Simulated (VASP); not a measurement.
Input of a VASP 6.6.1 run:

File INCAR:

```
PREC     = Accurate       # precision mode
ENCUT    = 520            # plane-wave cutoff, eV
EDIFF    = 1E-6           # SCF threshold, eV
ISMEAR   = -1             # smearing method
SIGMA    = 0.01           # smearing width, eV
LREAL    = Auto         
LASPH    = True           # aspherical terms in the spheres
NELM     = 120            # most SCF steps
ALGO     = Normal         # electronic algorithm
ISIF     = 2              # what is computed and relaxed
LWAVE    = False          # write WAVECAR
LCHARG   = False          # write CHGCAR
GGA      = PE             # functional
NBANDS   = 82             # bands
GGA_COMPAT= False
```

KPOINTS

```
regular mesh
0
Gamma
  1 1 1
```

Contents of POSCAR:

```
MgAl15N15
1.0
    6.2595139100      0.0000000600      0.0000000000
   -3.1297570100      5.4208980300      0.0000000000
    0.0000000000      0.0000000000     10.0348065900
Al Mg N
15 1 15
Direct
    0.3318807874      0.1661938622      0.2372646626
    0.3574799173      0.1443688803      0.7481619035
    0.1720960612      0.3275282029      1.0015166620
    0.3346444257      0.6836643965      0.2447873786
    0.1581179490      0.8521612037      0.5067100152
    0.3449871584      0.6459057079      0.7472591457
    0.1680037607      0.8264816946      0.9918723306
    0.8136167998      0.1641423517      0.2452915238
    0.6422407635      0.3424642838      0.5100399249
    0.8512868033      0.1551857172      0.7514148810
    0.6729000582      0.3323888311      0.9917657018
    0.8295182839      0.6693021950      0.2467154676
    0.6547627693      0.8449306619      0.4940015491
    0.8430395552      0.6596901343      0.7516777660
    0.6710364154      0.8275916527      0.9982164489
    0.1455625906      0.3508234209      0.4526969164
    0.1611927847      0.3366045589      0.2027482026
    0.3380271529      0.1611910010      0.9394704238
    0.2656567281      0.2602454383      0.6042485170
    0.3351544193      0.7160852240      0.4305422293
    0.1619129813      0.8376374108      0.1822319129
    0.3357411375      0.6537195425      0.9428525518
    0.1711617881      0.8035897310      0.7011352872
    0.7797157397      0.1647381943      0.4318866498
    0.6603484131      0.3373357975      0.1822291226
    0.8450935830      0.1633526298      0.9451545393
    0.6998319322      0.3307025788      0.7050180725
    0.8243765177      0.6758809943      0.4417684547
    0.6642719414      0.8343460687      0.1872615066
    0.8365292607      0.6645188546      0.9405907244
    0.6761933029      0.8281535522      0.6926554027
```

Potentials or basis: VASP PAW PBE potentials, release 64 (Al, Mg, N).

Run with:

```sh
$ cat potpaw_PBE.64/Al/POTCAR potpaw_PBE.64/Mg/POTCAR potpaw_PBE.64/N/POTCAR > POTCAR
$ mpirun -np 1 vasp_gam > vasp.out
```

**Question.** Estimate the pressure.

**Answer.** 3.1 GPa.

**Question.** What does it give for the band gap on the k mesh?

**Answer.** 2.05 eV.

Forces in eV/Å, atoms in the order of the input:
```
Al  -0.004  0.000  0.013
Al  -0.002 -0.018  0.016
Al  -0.005  0.003 -0.004
Al   0.009 -0.005  0.010
Al   0.002 -0.012 -0.011
Al   0.011 -0.017 -0.006
Al   0.003 -0.003  0.009
Al   0.006 -0.006  0.004
Al  -0.003 -0.004 -0.007
Al   0.012 -0.002  0.006
Al   0.004  0.002  0.005
Al   0.002 -0.001  0.000
Al  -0.001 -0.005  0.009
Al  -0.013  0.005  0.008
Al  -0.001  0.001 -0.004
Mg  -0.020 -0.002 -0.002
N   -0.001  0.002 -0.005
N    0.003 -0.003 -0.007
N    0.027  0.020  0.030
N    0.002 -0.006 -0.017
N   -0.003 -0.005  0.000
N    0.000  0.006  0.001
N   -0.019  0.021 -0.020
N    0.003  0.005 -0.015
N    0.000  0.008  0.000
N   -0.004 -0.003  0.002
N   -0.016  0.007 -0.015
N   -0.003  0.009 -0.001
N   -0.002  0.004  0.005
N   -0.003  0.002  0.003
N    0.018 -0.005 -0.010
```

Caveat: the k points lie up to 1.16 Å⁻¹ apart.

Run time: the PBE single point behind this (31 atoms in its input) needed 79 s (wall time) on one MPI rank of Intel Xeon Platinum 8259CL (Skylake/Cascade Lake). The host was shared, so the time is rough.
